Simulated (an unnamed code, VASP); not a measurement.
# One calculation of Cr, two programs

```
Cr
1.0
    -1.42389    1.42389    1.42389
     1.42389   -1.42389    1.42389
     1.42389    1.42389   -1.42389
Cr
1
Direct
  0.00000 0.00000 0.00000
```

Alike in both runs: functional PBE; k mesh 20 × 20 × 20; occupations gaussian, width 0.1 eV; no spin polarisation.

The unnamed code relaxed the structure, and its values are those at the end. VASP's run is a single point on that final structure, the one shown.

```csv
,VASP,unnamed code
version,VASP 6.6.1,unnamed code
potentials or method,"VASP PAW PBE potentials, release 64 (Cr_sv)","scalar-relativistic, plane waves, PAW"
plane-wave cutoff (eV),700,420
valence electrons in the cell,14,14
```

VASP gave:

| Quantity | Value |
| --- | --- |
| gap on the k mesh at the Fermi level (eV) | none |
| pressure (GPa) | -1.1 |

Estimate the unnamed code's values.

gap on the k mesh at the Fermi level (eV): none; pressure (GPa): 0.0.

A gap of «none» marks a metal or a gap that the smearing closes.

Cost of the runs:

- unnamed code: 1.7 s of wall time on 4 threads of an Intel Xeon 6975P-C (Granite Rapids), started by `dft run input.yaml --threads 4 --pin off --max-ram 12288MiB --backend cpu --events-out ev --progress --plain --runs-dir out`.

Each run was timed once on a host shared with other jobs, which can slow it. The unnamed code's time covers its whole relaxation, of 4 steps. The unnamed code was a development build. These times show the scale of the cost.
